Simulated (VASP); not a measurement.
# TmSb2Cl2 (P4/mmm) in VASP: a series of runs

TmSb2Cl2 is run at these levels: PBE; tasks: single point, relaxation of cell and atoms.

Everything below comes from runs of VASP 6.6.1. Logs are shortened: lines on timing, memory, paths and dates and some standing lists are left out, and cuts for length are marked.

## 1. The cell of the first run

The structure is tetragonal, space group P4/mmm (No. 123). Conventional cell: a = 4.385 Å, b = 4.385 Å, c = 6.985 Å, α = 90.00°, β = 90.00°, γ = 90.00°. Tm (site symmetry 4/mmm) has 8 Sb at 3.42 Å and 8 Cl at 4.12 Å and 4 Tm at 4.38 Å within 4.5 Å. Sb (site symmetry 4mm) has 1 Sb at 2.89 Å and 4 Cl at 3.00 Å and 4 Tm at 3.42 Å within 3.8 Å. Within 4.2 Å of Cl (site symmetry mmm) lie 4 Sb at 3.00 Å and 4 Cl at 3.10 Å and 4 Tm at 4.12 Å.

The cell was generated, and may not be a known phase.

## 2. Single point, PBE

INCAR reads:

```
SYSTEM = TmSb2Cl2
PREC = Accurate
ENCUT = 500
EDIFF = 1E-6
ISMEAR = 0
SIGMA = 0.1
LREAL = .FALSE.
LASPH = .TRUE.
NELM = 200
ALGO = Normal
ISIF = 2
LWAVE = .FALSE.
LCHARG = .FALSE.
GGA = PE
NBANDS = 24
GGA_COMPAT = .FALSE.
LMAXMIX = 6
```

KPOINTS reads:

```
regular mesh
0
G
  4 4 4
  0 0 0
```

POSCAR reads:

```
TmSb2Cl2
1.0
    4.3847853695      0.0000000000      0.0000000000
    0.0000000000      4.3847853695      0.0000000000
    0.0000000000      0.0000000000      6.9847494422
Tm Sb Cl
1 2 2
Direct
    0.0000000000      0.0000000000      0.0000000000
    0.5000000000      0.5000000000      0.2066784483
    0.5000000000      0.5000000000      0.7933215517
    0.0000000000      0.5000000000      0.5000000000
    0.5000000000      0.0000000000      0.5000000000
```

Potentials or basis: VASP PAW PBE potentials, release 64 (Tm_3, Sb, Cl), 4f in core.

The run is started by

```
$ cat potpaw_PBE.64/Tm_3/POTCAR potpaw_PBE.64/Sb/POTCAR potpaw_PBE.64/Cl/POTCAR > POTCAR
$ mpirun -np 1 vasp_std > vasp.out
```

OUTCAR:

```text
SYSTEM = TmSb2Cl2
   PREC = Accurate
   ENCUT = 500
   EDIFF = 1E-6
   ISMEAR = 0
   LREAL = .FALSE.
   LASPH = .TRUE.
   NELM = 200
   ISIF = 2
   GGA = PE

 ion  position               nearest neighbor table
   1  0.000  0.000  0.000-   2 3.42   3 3.42   2 3.42   3 3.42   2 3.42   3 3.42   2 3.42   3 3.42

   2  0.500  0.500  0.207-   3 2.89   4 3.00   5 3.00   5 3.00   4 3.00   1 3.42   1 3.42   1 3.42
                             1 3.42
   3  0.500  0.500  0.793-   2 2.89   4 3.00   5 3.00   5 3.00   4 3.00   1 3.42   1 3.42   1 3.42
                             1 3.42
   4  0.000  0.500  0.500-   2 3.00   3 3.00   2 3.00   3 3.00
   5  0.500  0.000  0.500-   2 3.00   3 3.00   2 3.00   3 3.00

  LATTYP: Found a simple tetragonal cell.
 ALAT       =     4.3847853695
 C/A-ratio  =     1.5929512744

  Lattice vectors:

 A1 = (   4.3847853695,   0.0000000000,   0.0000000000)
 A2 = (   0.0000000000,   4.3847853695,   0.0000000000)
 A3 = (   0.0000000000,   0.0000000000,   6.9847494422)

Analysis of symmetry for initial positions (statically):
=====================================================================
 Subroutine PRICEL returns:
 Original cell was already a primitive cell.

 Routine SETGRP: Setting up the symmetry group for a
 simple tetragonal supercell.

 Subroutine GETGRP returns: Found 16 space group operations
 (whereof 16 operations were pure point group operations)
 out of a pool of 16 trial point group operations.

The static configuration has the point symmetry D_4h.

Analysis of symmetry for dynamics (positions and initial velocities):
=====================================================================
 Subroutine PRICEL returns:
 Original cell was already a primitive cell.

 Routine SETGRP: Setting up the symmetry group for a
 simple tetragonal supercell.

 Subroutine GETGRP returns: Found 16 space group operations
 (whereof 16 operations were pure point group operations)
 out of a pool of 16 trial point group operations.

The dynamic configuration has the point symmetry D_4h.

 Subroutine INISYM returns: Found 16 space group operations
 (whereof 16 operations are pure point group operations),
 and found     1 'primitive' translations

----------------------------------------------------------------------------------------

                                     Primitive cell

  volume of cell :     134.2912

  direct lattice vectors                    reciprocal lattice vectors
     4.384785370  0.000000000  0.000000000     0.228061334  0.000000000  0.000000000
     0.000000000  4.384785370  0.000000000     0.000000000  0.228061334  0.000000000
     0.000000000  0.000000000  6.984749442     0.000000000  0.000000000  0.143169058

  length of vectors
     4.384785370  4.384785370  6.984749442     0.228061334  0.228061334  0.143169058

  position of ions in fractional coordinates (direct lattice)
     0.000000000  0.000000000  0.000000000
     0.500000000  0.500000000  0.206678448
     0.500000000  0.500000000  0.793321552
     0.000000000  0.500000000  0.500000000
     0.500000000  0.000000000  0.500000000

  ion indices of the primitive-cell ions
   primitive index   ion index
                 1           1
                 2           2
                 3           3
                 4           4
                 5           5

----------------------------------------------------------------------------------------

 KPOINTS: regular mesh

Automatic generation of k-mesh.
 Grid dimensions read from file:
 generate k-points for:    4    4    4

 Generating k-lattice:

  Cartesian coordinates                     Fractional coordinates (reciprocal lattice)
     0.057015333  0.000000000  0.000000000     0.250000000  0.000000000  0.000000000
     0.000000000  0.057015333  0.000000000     0.000000000  0.250000000  0.000000000
     0.000000000  0.000000000  0.035792265     0.000000000  0.000000000  0.250000000

  Length of vectors
     0.057015333  0.057015333  0.035792265

  Shift w.r.t. Gamma in fractional coordinates (k-lattice)
     0.000000000  0.000000000  0.000000000

 Subroutine IBZKPT returns following result:
 ===========================================

 Found     18 irreducible k-points:

 Following reciprocal coordinates:
            Coordinates               Weight
  0.000000  0.000000  0.000000      1.000000
  0.250000  0.000000  0.000000      4.000000
  0.500000  0.000000  0.000000      2.000000
  0.250000  0.250000  0.000000      4.000000
  0.500000  0.250000  0.000000      4.000000
  0.500000  0.500000  0.000000      1.000000
[... 10 lines left out ...]
  0.500000  0.250000  0.500000      4.000000
  0.500000  0.500000  0.500000      1.000000
   k-points           NKPTS =     18   k-points in BZ     NKDIM =     18   number of bands    NBANDS=     24
   number of dos      NEDOS =    301   number of ions     NIONS =      5
   total plane-waves  NPLWV =  55296
   dimension x,y,z NGX =    32 NGY =   32 NGZ =   54
   dimension x,y,z NGXF=    64 NGYF=   64 NGZF=  108
   ions per type =               1   2   2
   NGX,Y,Z   is equivalent  to a cutoff of  12.13, 12.13, 12.85 a.u.
   NGXF,Y,Z  is equivalent  to a cutoff of  24.27, 24.27, 25.71 a.u.
 SYSTEM =  TmSb2Cl2
   PREC   = accura    normal or accurate (medium, high low for compatibility)
   ISTART =      0    job   : 0-new  1-cont  2-samecut
   ICHARG =      2    charge: 1-file 2-atom 10-const
   ISPIN  =      1    spin polarized calculation?
   LNONCOLLINEAR =      F non collinear calculations
   LSORBIT =      F    spin-orbit coupling
   LASPH  =      T    aspherical Exc in radial PAW
   ENCUT  =  500.0 eV  36.75 Ry    6.06 a.u.   7.99  7.99 12.73*2*pi/ulx,y,z
   NELM   =    200;   NELMIN=  2; NELMDL= -5     # of ELM steps
   EDIFF  = 0.1E-05   stopping-criterion for ELM
   LREAL  =      F    real-space projection
   EDIFFG = 0.1E-04   stopping-criterion for IOM
   NSW    =      0    number of steps for IOM
   IBRION =     -1    ionic relax: 0-MD 1-quasi-New 2-CG
   NFREE  =      0    steps in history (QN), initial steepest desc. (CG)
   ISIF   =      2    stress and relaxation
   ISYM   =      2    0-nonsym 1-usesym 2-fastsym
   POTIM  = 0.5000    time-step for ionic-motion
   TEBEG  =    0.0;   TEEND  =   0.0 temperature during run
   PSTRESS=    0.0 pullay stress
   NELECT =      33.0000    total number of electrons
   NUPDOWN=      -1.0000    fix difference up-down
   EMIN   =  10.00;   EMAX   =-10.00  energy-range for DOS
   EFERMI =   0.00;   METHOD = LEGACY
   ISMEAR =     0;   SIGMA  =   0.10  broadening in eV -4-tet -1-fermi 0-gaus
   EFERMI_NEDOS =   21; number of points for ismear=-14 and -15
   IALGO  =     38    algorithm
   IMIX   =      4    mixing-type and parameters
     AMIX     =   0.40;   BMIX     =  1.00
     AMIX_MAG =   1.60;   BMIX_MAG =  1.00
  volume/ion in A,a.u.               =      26.86       181.25
  Fermi-wavevector in a.u.,A,eV,Ry     =   1.025409  1.937741 14.306021  1.051463
  Thomas-Fermi vector in A             =   2.159247
   LORBIT       =      0    0 simple, 1 ext, 2 COOP (PROOUT), +10 PAW based schemes
   GGA     = PE    functional components
   LHFCALC =     F    Hartree Fock is set to
   AEXX    =    0.0000 exact exchange contribution
   IVDW    =     0    specifies the selected vdW correction
   LEPSILON=     F    determine dielectric tensor
   LRPA    =     F    only Hartree local field effects (RPA)
 non-spin polarized calculation
 Gauss-broadening in eV      SIGMA  =   0.10
  energy-cutoff  :      500.00
  volume of cell :      134.29
 maximum number of plane-waves:      3448
 NGX is ok and might be reduce to    32
   NGX = 15   NGY = 15   NGZ = 25

 number of electron      33.0000005 magnetization

 Free energy of the ion-electron system (eV)
  ---------------------------------------------------
  ext. energy  EPLUGINS =         0.00000000
  ---------------------------------------------------
  free energy    TOTEN  =       -17.27747086 eV

  energy without entropy =      -17.25783245  energy(sigma->0) =      -17.26765166

 E-fermi :   4.8901     XC(G=0):  -9.4798

 val. band max:        4.8900982511   @ k =   0.5000   0.2500   0.0000
 cond. band min:       4.9080764768   @ k =   0.2500   0.0000   0.0000
 fundamental gap:      0.0179782258
 Fermi energy:         4.8901284972

 k-point     1 :       0.0000    0.0000    0.0000
  band No.  band energies     occupation
      1     -22.0079      2.00000
      2     -21.7736      2.00000
      3     -21.7736      2.00000
      4     -10.7071      2.00000
      5      -9.1432      2.00000
      6      -5.2467      2.00000
[... 16 lines left out ...]
     23       8.5449      0.00000
     24       8.7278      0.00000

 k-point     2 :       0.2500    0.0000    0.0000
  band No.  band energies     occupation
      1     -22.0066      2.00000
      2     -21.7870      2.00000
      3     -21.7721      2.00000
      4     -10.4892      2.00000
      5      -9.3738      2.00000
      6      -5.0776      2.00000
[... 16 lines left out ...]
     23       8.0948      0.00000
     24       8.4964      0.00000

 k-point     3 :       0.5000    0.0000    0.0000
  band No.  band energies     occupation
      1     -22.0053      2.00000
      2     -21.8004      2.00000
      3     -21.7707      2.00000
      4     -10.0029      2.00000
      5      -9.8757      2.00000
      6      -4.8930      2.00000
[... 16 lines left out ...]
     23       8.4685      0.00000
     24       9.7843      0.00000
[... 352 lines left out ...]
 k-point    17 :       0.5000    0.2500    0.5000
  band No.  band energies     occupation
      1     -22.0041      2.00000
      2     -21.7980      2.00000
      3     -21.7831      2.00000
      4      -9.9096      2.00000
      5      -9.8458      2.00000
      6      -4.9918      2.00000
[... 16 lines left out ...]
     23       8.2980      0.00000
     24       8.6690      0.00000

 k-point    18 :       0.5000    0.5000    0.5000
  band No.  band energies     occupation
      1     -22.0028      2.00000
      2     -21.7956      2.00000
      3     -21.7956      2.00000
      4      -9.8191      2.00000
      5      -9.8191      2.00000
      6      -4.8721      2.00000
[... 16 lines left out ...]
     23       9.4341      0.00000
     24       9.4362      0.00000

------------------------ aborting loop because EDIFF is reached ----------------------------------------

  FORCE on cell =-STRESS in cart. coord.  units (eV):
  Direction    XX          YY          ZZ          XY          YZ          ZX
  --------------------------------------------------------------------------------------
  -------------------------------------------------------------------------------------
  Total        0.0704082      0.0704082      0.1736320      0.0000000     -0.0000000      0.0000000
  in kB        0.8400139      0.8400139      2.0715379      0.0000000     -0.0000000      0.0000000
  external PRESSURE =       1.2505219 kB  Pullay stress =       0.0000000 kB

 VOLUME and BASIS-vectors are now :
 -----------------------------------------------------------------------------
  energy-cutoff  :      500.00
  volume of cell :      134.29
      direct lattice vectors                 reciprocal lattice vectors
     4.384785370  0.000000000  0.000000000     0.228061334  0.000000000  0.000000000
     0.000000000  4.384785370  0.000000000     0.000000000  0.228061334  0.000000000
     0.000000000  0.000000000  6.984749442     0.000000000  0.000000000  0.143169058

 POSITION                                       TOTAL-FORCE (eV/Angst)
 -----------------------------------------------------------------------------------
      0.00000      0.00000      0.00000        -0.000000     -0.000000      0.000000
      2.19239      2.19239      1.44360        -0.000000      0.000000      0.016553
      2.19239      2.19239      5.54115         0.000000      0.000000     -0.016553
      0.00000      2.19239      3.49237        -0.000000     -0.000000      0.000000
      2.19239      0.00000      3.49237        -0.000000     -0.000000      0.000000
 -----------------------------------------------------------------------------------
    total drift:                                0.000000      0.000000     -0.000000

  FREE ENERGIE OF THE ION-ELECTRON SYSTEM (eV)
  ---------------------------------------------------
  free  energy   TOTEN  =       -17.2774708602 eV

  energy  without entropy=      -17.2578324539  energy(sigma->0) =      -17.26765166
```

It took 29 s on 1 thread of Intel Xeon 6975P-C (Granite Rapids), shared host; peak memory 0.24 GiB.

What came out:

| Quantity | Value |
| --- | --- |
| Free energy | -17.2775 eV |
| Pressure | 0.1 GPa |
| Largest force | 0.017 eV/Å |
| Band gap on the k mesh | zero (an odd number of electrons rules out a gap without spin polarisation) |

Forces on the atoms (eV/Å):
```
Tm   0.000  0.000  0.000
Sb   0.000  0.000  0.017
Sb   0.000  0.000 -0.017
Cl   0.000  0.000  0.000
Cl   0.000  0.000  0.000
```

Stress tensor (GPa, compression positive):
```
0.08 0.00 0.00
0.00 0.08 0.00
0.00 0.00 0.21
```

Levels at points of the mesh, in eV from the Fermi level:
```csv
k point,band 12,band 13,band 14,band 15,band 16,band 17,band 18,band 19,band 20,band 21
"(0.00, 0.00, 0.00)",-2.26,-1.29,-1.29,-0.39,-0.39,-0.12,-0.12,-0.06,0.77,1.92
"(0.50, 0.00, 0.00)",-2.60,-2.53,-2.51,-1.09,0.43,0.84,0.98,1.53,1.64,1.80
"(0.50, 0.50, 0.00)",-2.68,-2.68,-1.07,-0.49,0.08,0.08,0.79,0.86,2.64,3.21
"(0.00, 0.00, 0.50)",-1.24,-1.24,-1.09,-1.09,0.04,0.21,0.51,0.51,1.49,1.63
"(0.50, 0.00, 0.50)",-2.89,-2.55,-2.07,-1.80,-0.72,-0.21,1.59,1.85,1.97,2.10
"(0.50, 0.50, 0.50)",-1.92,-1.64,-1.64,-1.07,-0.96,-0.96,-0.49,0.16,2.53,3.31
```

Caveat: spin-orbit coupling is left out, which moves the levels of the heavy elements; the 4f electrons are frozen in the core, so they carry no moment and show no levels; an odd number of electrons without spin polarisation forces a metal; a magnetic or distorted state may lie lower; the run has no spin polarisation. Spin polarisation is off, so any magnetic state and its effect on volume and gap are missing.

(Part 1 of 3 ends here.)

The gap in the log of VASP goes by the Fermi energy; the results here count the filled bands.